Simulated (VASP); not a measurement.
Input of a VASP 6.6.1 run:

The input INCAR:

```
  PREC = Accurate
  ENCUT = 520
  EDIFF = 1E-6
  ISMEAR = -1
  SIGMA = 0.03
  LREAL = False
  LASPH = True
  NELM = 120
  ALGO = Normal
  ISIF = 2
  LWAVE = False
  LCHARG = False
  LDIPOL = True
  IDIPOL = 3
  DIPOL = 0.5 0.5 0.500
  GGA = PE
  NBANDS = 8
  GGA_COMPAT = False
  NELMDL = -8
```

KPOINTS

```
Automatic mesh
0
Gamma
  21 21 1
```

File POSCAR:

```
C
1.0
    1.7253859014      0.0000000000      0.0000000000
   -0.8626929507      1.4942280220      0.0000000000
    0.0000000000      0.0000000000     16.0000000000
C
1
Direct
    0.0000000000      0.0000000000      0.5000000000
```

Potentials or basis: VASP PAW PBE potentials, release 64 (C).

Launch:

```console
$ cat potpaw_PBE.64/C/POTCAR > POTCAR
$ mpirun -np 1 vasp_std > vasp.out
```

Task: What does it give for the band gap on the k mesh?

Result: Zero (bands 2 and 3 overlap by 1.23 eV).

The PBE single point behind this needed 16 s (wall time) on one MPI rank of Intel Xeon (Emerald Rapids). The host was shared with other jobs, which can slow a run.
